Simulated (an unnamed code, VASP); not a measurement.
# SnMo: VASP beside the unnamed code

Contents of POSCAR:

```
SnMo
1.0
    0.0000000000      2.7479477800      2.7479477800
    2.7479477800      0.0000000000      2.7479477800
    2.7479477800      2.7479477800      0.0000000000
Sn Mo
1 1
Direct
    0.5000000000      0.5000000000      0.5000000000
    0.0000000000      0.0000000000      0.0000000000
```

INCAR.step1

```
PREC = Accurate
ENCUT = 550
ISMEAR = 1
SIGMA = 0.2699
LREAL = False
LASPH = True
NELM = 120
NBANDS = 21
GGA = PE
ALGO = Normal
EDIFF = 1E-5
LWAVE = True
LCHARG = False
GGA_COMPAT = False
```

The input INCAR.step2:

```
PREC = Accurate
ENCUT = 550
EDIFF = 1E-6
ISMEAR = 1
SIGMA = 0.2699
LREAL = False
LASPH = True
NELM = 120
ALGO = Normal
ISIF = 2
LWAVE = False
LCHARG = False
METAGGA = R2SCAN
LMIXTAU = True
NBANDS = 21
ISTART = 1
GGA_COMPAT = False
```

Contents of KPOINTS:

```
Automatic mesh
0
Gamma
  6 6 6
```

Input for the unnamed code:

```yaml
crystal:
  lattice:
    - [0.0, 2.74794778, 2.74794778]
    - [2.74794778, 0.0, 2.74794778]
    - [2.74794778, 2.74794778, 0.0]
  atoms:
    - { symbol: Sn, position: [0.5, 0.5, 0.5] }
    - { symbol: Mo, position: [0.0, 0.0, 0.0] }
  symmetry: { tolerance: 0.0003 }
kpoints:
  mp_grid: { grid: [6, 6, 6], shift: [0, 0, 0] }
magnetization:
  spin_polarized: false
scf:
  occupations: { method: methfessel_paxton, width: 0.2699 }
hamiltonian:
  pseudopotentials: { kind: paw }
  xc: r2scan
basis:
  ecutwfc: 500
output:
  forces: true
  stress: true
  eigenvalues: true
```

Alike in both runs: task single point; functional r2SCAN; k mesh 6 × 6 × 6; occupations methfessel-paxton of order 1, width 0.2699 eV; no spin polarisation.

|  | VASP | unnamed code |
| --- | --- | --- |
| version | VASP 6.6.1 | unnamed code |
| potentials or method | VASP PAW PBE potentials, release 64 (Sn_d, Mo_sv), cutoff 550 eV | PAW plane waves |
| valence electrons in the cell | 28 | 28 |

```tsv
	VASP	unnamed code	unnamed code less VASP
gap on the k mesh at the Fermi level (eV)	none	none	-
pressure (GPa)	0.0	-0.4	-0.39
```

VASP's potentials were made for PBE, not for r2SCAN. A gap of «none» marks a metal or a gap that the smearing closes. With one functional, cell and mesh, what is left measures potentials, basis and numerics.

How long it took:

- unnamed code: 2.8 s of wall time on 1 thread of an Intel Xeon Platinum 8259CL (Skylake/Cascade Lake), started by `dft run input.yaml --threads 1 --pin off --max-ram 2560MiB --backend cpu --events-out ev --progress --plain --runs-dir out`.

Each run was timed once on a host shared with other jobs, which can slow it. A time includes anything else that the run computed. The unnamed code was a development build. These times show the scale of the cost.
